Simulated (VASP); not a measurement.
# TaN (C2/m) in VASP: a series of runs, part 3 of 3

VASP 6.6.1. The steps go on from the part before.

### 6 Single point, PBEsol (engineering shear strain xz -0.3000, normal strain along z +0.0133)

File INCAR:

```
SYSTEM = TaN
ALGO = Normal
EDIFF = 1E-6
ENCUT = 520
GGA = PS
ISIF = 2
ISMEAR = 0
LASPH = .True.
LCHARG = .False.
LREAL = .False.
LWAVE = .False.
NBANDS = 15
NELM = 100
PREC = Accurate
SIGMA = 0.15
```

File KPOINTS:

```
k-points
0
Gamma
  18 18 18
  0 0 0
```

File POSCAR:

```
TaN
1.0
   -0.3281165460      2.1874436400      2.2165366404
    1.8593270940      0.0000000000      1.8884200944
    2.1874436400      2.1874436400     -0.3281165460
Ta N
1 1
Direct
    0.5000000000      0.5000000000      0.5000000000
    0.0000000000      0.0000000000      0.0000000000
```

Potentials or basis: VASP PAW PBE potentials, release 64 (Ta_pv, N).

The run is started by

```sh
cat potpaw_PBE.64/Ta_pv/POTCAR potpaw_PBE.64/N/POTCAR > POTCAR
mpirun -np 1 vasp_std > vasp.out
```

OUTCAR:

```text
SYSTEM = TaN
   EDIFF = 1E-6
   ENCUT = 520
   GGA = PS
   ISIF = 2
   ISMEAR = 0
   LASPH = .True.
   LREAL = .False.
   NELM = 100
   PREC = Accurate

 ion  position               nearest neighbor table
   1  0.500  0.500  0.500-   2 2.19   2 2.19   2 2.21   2 2.21   2 2.24   2 2.24
   2  0.000  0.000  0.000-   1 2.19   1 2.19   1 2.21   1 2.21   1 2.24   1 2.24

  LATTYP: Found a base centered monoclinic cell.
 ALAT       =     4.4238309850
 B/A-ratio  =     0.9889363529
 C/A-ratio  =     0.5990593462
 COS(beta)  =    -0.5881306846

  Lattice vectors:

 A1 = (  -2.1874436400,   2.1874436400,   0.3281165460)
 A2 = (  -2.1874436400,  -2.1874436400,   0.3281165460)
 A3 = (   1.8593270940,   0.0000000000,   1.8884200944)

Analysis of symmetry for initial positions (statically):
=====================================================================
 Subroutine PRICEL returns:
 Original cell was already a primitive cell.

 Routine SETGRP: Setting up the symmetry group for a
 base centered monoclinic supercell.

 Subroutine GETGRP returns: Found  4 space group operations
 (whereof  4 operations were pure point group operations)
 out of a pool of  4 trial point group operations.

The static configuration has the point symmetry C_2h.

Analysis of symmetry for dynamics (positions and initial velocities):
=====================================================================
 Subroutine PRICEL returns:
 Original cell was already a primitive cell.

 Routine SETGRP: Setting up the symmetry group for a
 base centered monoclinic supercell.

 Subroutine GETGRP returns: Found  4 space group operations
 (whereof  4 operations were pure point group operations)
 out of a pool of  4 trial point group operations.

The dynamic configuration has the point symmetry C_2h.

 Subroutine INISYM returns: Found  4 space group operations
 (whereof  4 operations are pure point group operations),
 and found     1 'primitive' translations

----------------------------------------------------------------------------------------

                                     Primitive cell

  volume of cell :      20.7409

  direct lattice vectors                    reciprocal lattice vectors
    -0.328116546  2.187443640  2.216536640    -0.199163099  0.228577318  0.196094792
     1.859327094  0.000000000  1.888420094     0.268373026 -0.228577318  0.265304719
     2.187443640  2.187443640 -0.328116546     0.199163099  0.228577318 -0.196094792

  length of vectors
     3.131390238  2.650137297  3.110864803     0.361063288  0.441200935  0.361063288

  position of ions in fractional coordinates (direct lattice)
     0.500000000  0.500000000  0.500000000
     0.000000000  0.000000000  0.000000000

  ion indices of the primitive-cell ions
   primitive index   ion index
                 1           1
                 2           2

----------------------------------------------------------------------------------------

 KPOINTS: k-points

Automatic generation of k-mesh.
 Grid dimensions read from file:
 generate k-points for:   18   18   18

 Generating k-lattice:

  Cartesian coordinates                     Fractional coordinates (reciprocal lattice)
    -0.011064617  0.012698740  0.010894155     0.055555556  0.000000000 -0.000000000
     0.014909613 -0.012698740  0.014739151    -0.000000000  0.055555556  0.000000000
[... 41 lines left out ...]
   number of dos      NEDOS =    301   number of ions     NIONS =      2
   total plane-waves  NPLWV =  11520
   dimension x,y,z NGX =    24 NGY =   20 NGZ =   24
   dimension x,y,z NGXF=    48 NGYF=   40 NGZF=   48
   ions per type =               1   1
   NGX,Y,Z   is equivalent  to a cutoff of  12.74, 12.55, 12.83 a.u.
   NGXF,Y,Z  is equivalent  to a cutoff of  25.48, 25.09, 25.65 a.u.
 SYSTEM =  TaN
   PREC   = accura    normal or accurate (medium, high low for compatibility)
   ISTART =      0    job   : 0-new  1-cont  2-samecut
   ICHARG =      2    charge: 1-file 2-atom 10-const
   ISPIN  =      1    spin polarized calculation?
   LNONCOLLINEAR =      F non collinear calculations
   LSORBIT =      F    spin-orbit coupling
   LASPH  =      T    aspherical Exc in radial PAW
   ENCUT  =  520.0 eV  38.22 Ry    6.18 a.u.   5.82  4.93  5.78*2*pi/ulx,y,z
   NELM   =    100;   NELMIN=  2; NELMDL= -5     # of ELM steps
   EDIFF  = 0.1E-05   stopping-criterion for ELM
   LREAL  =      F    real-space projection
   EDIFFG = 0.1E-04   stopping-criterion for IOM
   NSW    =      0    number of steps for IOM
   IBRION =     -1    ionic relax: 0-MD 1-quasi-New 2-CG
   NFREE  =      0    steps in history (QN), initial steepest desc. (CG)
   ISIF   =      2    stress and relaxation
   ISYM   =      2    0-nonsym 1-usesym 2-fastsym
   POTIM  = 0.5000    time-step for ionic-motion
   TEBEG  =    0.0;   TEEND  =   0.0 temperature during run
   PSTRESS=    0.0 pullay stress
   NELECT =      16.0000    total number of electrons
   NUPDOWN=      -1.0000    fix difference up-down
   EMIN   =  10.00;   EMAX   =-10.00  energy-range for DOS
   EFERMI =   0.00;   METHOD = LEGACY
   ISMEAR =     0;   SIGMA  =   0.15  broadening in eV -4-tet -1-fermi 0-gaus
   EFERMI_NEDOS =   21; number of points for ismear=-14 and -15
   IALGO  =     38    algorithm
   IMIX   =      4    mixing-type and parameters
     AMIX     =   0.40;   BMIX     =  1.00
     AMIX_MAG =   1.60;   BMIX_MAG =  1.00
  volume/ion in A,a.u.               =      10.37        69.98
  Fermi-wavevector in a.u.,A,eV,Ry     =   1.501433  2.837297 30.671628  2.254301
  Thomas-Fermi vector in A             =   2.612804
   LORBIT       =      0    0 simple, 1 ext, 2 COOP (PROOUT), +10 PAW based schemes
   GGA     = PS    functional components
   LHFCALC =     F    Hartree Fock is set to
   AEXX    =    0.0000 exact exchange contribution
   IVDW    =     0    specifies the selected vdW correction
   LEPSILON=     F    determine dielectric tensor
   LRPA    =     F    only Hartree local field effects (RPA)
 non-spin polarized calculation
 Gauss-broadening in eV      SIGMA  =   0.15
  energy-cutoff  :      520.00
  volume of cell :       20.74
 maximum number of plane-waves:       577
   NGX = 11   NGY =  9   NGZ = 11

 number of electron      16.0000002 magnetization

 Free energy of the ion-electron system (eV)
  ---------------------------------------------------
  ext. energy  EPLUGINS =         0.00000000
  ---------------------------------------------------
  free energy    TOTEN  =       -22.85828802 eV

  energy without entropy =      -22.85075103  energy(sigma->0) =      -22.85451953

 E-fermi :   8.9950     XC(G=0): -13.7280

 val. band max:        8.9941962294   @ k =   0.3889  -0.2778   0.1111
 cond. band min:       8.9971329328   @ k =   0.1667   0.3333   0.0556
 fundamental gap:      0.0029367033
 Fermi energy:         8.9950416719

 k-point     1 :       0.0000    0.0000    0.0000
  band No.  band energies     occupation
      1     -26.3087      2.00000
      2     -26.2681      2.00000
      3     -25.5153      2.00000
      4      -9.2379      2.00000
      5       5.3748      2.00000
      6       5.4204      2.00000
      7       5.6859      2.00000
      8       5.7643      2.00000
      9       7.4710      2.00000
     10       9.9077      0.00000
     11      10.2954      0.00000
     12      10.8580      0.00000
     13      12.7830      0.00000
     14      20.0071      0.00000
[... 401 lines left out ...]
      2     -26.2572      2.00000
      3     -25.6168      2.00000
      4      -7.5407      2.00000
      5       0.7342      2.00000
      6       2.6807      2.00000
      7       5.3178      2.00000
      8       7.1965      2.00000
      9       9.3252      0.00185
     10      11.9368      0.00000
     11      13.3176      0.00000
     12      15.0749      0.00000
     13      15.5763      0.00000
     14      20.8615      0.00000
     15      21.9708      0.00000

 [... further k-points ...]

------------------------ aborting loop because EDIFF is reached ----------------------------------------

  FORCE on cell =-STRESS in cart. coord.  units (eV):
  Direction    XX          YY          ZZ          XY          YZ          ZX
  --------------------------------------------------------------------------------------
  -------------------------------------------------------------------------------------
  Total        2.2198949     -1.1408232      1.3425591      0.0000000      0.0000000      3.7510698
  in kB      171.4811496    -88.1256437    103.7092220      0.0000000      0.0000000    289.7604589
  external PRESSURE =      62.3549093 kB  Pullay stress =       0.0000000 kB

 VOLUME and BASIS-vectors are now :
 -----------------------------------------------------------------------------
  energy-cutoff  :      520.00
  volume of cell :       20.74
      direct lattice vectors                 reciprocal lattice vectors
    -0.328116546  2.187443640  2.216536640    -0.199163099  0.228577318  0.196094792
     1.859327094  0.000000000  1.888420094     0.268373026 -0.228577318  0.265304719
     2.187443640  2.187443640 -0.328116546     0.199163099  0.228577318 -0.196094792

 POSITION                                       TOTAL-FORCE (eV/Angst)
 -----------------------------------------------------------------------------------
      1.85933      2.18744      1.88842         0.000000      0.000000     -0.000000
      0.00000      0.00000      0.00000        -0.000000     -0.000000      0.000000
 -----------------------------------------------------------------------------------
    total drift:                               -0.000000     -0.000000      0.000000

  FREE ENERGIE OF THE ION-ELECTRON SYSTEM (eV)
  ---------------------------------------------------
  free  energy   TOTEN  =       -22.8582880205 eV

  energy  without entropy=      -22.8507510334  energy(sigma->0) =      -22.85451953
```

OSZICAR:

```text
N       E                     dE             d eps       ncg     rms          rms(c)
DAV:   1     0.887082415291E+02    0.88708E+02   -0.88080E+03 46604   0.113E+03
DAV:   2    -0.228755960770E+02   -0.11158E+03   -0.10480E+03 57343   0.304E+02
DAV:   3    -0.255587878900E+02   -0.26832E+01   -0.26663E+01 52065   0.440E+01
DAV:   4    -0.255692938326E+02   -0.10506E-01   -0.10500E-01 60446   0.290E+00
DAV:   5    -0.255693602318E+02   -0.66399E-04   -0.66396E-04 52807   0.205E-01    0.248E+01
DAV:   6    -0.229516075491E+02    0.26178E+01   -0.48150E+00 61255   0.246E+01    0.105E+01
DAV:   7    -0.228986354206E+02    0.52972E-01   -0.74495E-01 52611   0.626E+00    0.713E+00
DAV:   8    -0.228659077862E+02    0.32728E-01   -0.16062E-01 59310   0.327E+00    0.146E+00
DAV:   9    -0.228583994289E+02    0.75084E-02   -0.17750E-02 51834   0.110E+00    0.212E-01
DAV:  10    -0.228583641068E+02    0.35322E-04   -0.12171E-03 57273   0.409E-01    0.572E-02
DAV:  11    -0.228582882600E+02    0.75847E-04   -0.13703E-04 54656   0.127E-01    0.128E-02
DAV:  12    -0.228582882467E+02    0.13355E-07   -0.13118E-05 51743   0.335E-02    0.503E-03
DAV:  13    -0.228582880205E+02    0.22620E-06   -0.38329E-07 27779   0.483E-03
   1 F= -.22858288E+02 E0= -.22854520E+02  d E =-.753699E-02
```

stdout:

```text
POSCAR found type information on POSCAR TaN
 POSCAR found :  2 types and       2 ions
 scaLAPACK will be used
 -----------------------------------------------------------------------------
|                                                                             |
|                                                                             |
|     You enforced a specific xc type in the INCAR file but a different       |
|     I HOPE YOU KNOW WHAT YOU ARE DOING!                                     |
|                                                                             |
 -----------------------------------------------------------------------------

 LDA part: xc-table for (Slater+PW92), standard interpolation
 POSCAR, INCAR and KPOINTS ok, starting setup
 FFT: planning ... GRIDC
 FFT: planning ... GRID_SOFT
 FFT: planning ... GRID
 WAVECAR not read
 entering main loop
```

Wall time 2.9 min (1 thread of Intel Xeon Platinum 8488C (Sapphire Rapids), shared host); peak memory 0.56 GiB.

Results:

```
Free energy            : -22.8583 eV
Pressure               : 6.2 GPa
Band gap on the k mesh : zero (bands 8 and 9 overlap by 3.95 eV)
```

Caveat: the cell differs from its parent crystal (engineering shear strain xz -0.3000, normal strain along z +0.0133); the stress differs along the axes, from -9 to 17 GPa; the PAW data sets were made with another functional, which shifts forces and pressure a little; spin-orbit coupling is left out, which moves the levels of the heavy elements.

### 7 Summary

```csv
cell,gap on the mesh (eV),pressure (GPa)
"a = 3.090, b = 2.609, c = 3.111 Å, angles 64.7, 69.6, 65.5°, 2 atoms",none,17.2
"a = 3.060, b = 2.743, c = 3.101 Å, angles 62.8, 66.1, 64.3°, 2 atoms",none,17.6
"a = 3.081, b = 2.764, c = 3.101 Å, angles 63.1, 66.3, 63.8°, 2 atoms",none,11.3
"a = 3.075, b = 2.918, c = 3.095 Å, angles 61.4, 63.1, 62.1°, 2 atoms",none,7.7
"a = 3.131, b = 2.650, c = 3.111 Å, angles 65.3, 69.9, 64.5°, 2 atoms",none,6.2
```

Alike in all rows: task single point; level PBEsol; potentials or basis VASP PAW PBE potentials, release 64 (Ta_pv, N); no spin polarisation; k mesh 18 × 18 × 18; cutoff (eV) 520; smearing gaussian 0.15 eV.

Caveats: the PAW data sets were made with another functional, which shifts forces and pressure a little; spin-orbit coupling is left out, which moves the levels of the heavy elements; the stress differs along the axes, from -5 to 32 GPa (at least some runs); the stress differs along the axes, from 0 to 36 GPa (at least some runs); the stress differs along the axes, from -2 to 22 GPa (at least some runs); the stress differs along the axes, from 2 to 15 GPa (at least some runs); the stress differs along the axes, from -9 to 17 GPa (at least some runs).

Total energies depend on the potentials used, so only differences within one code and one set of settings carry meaning.
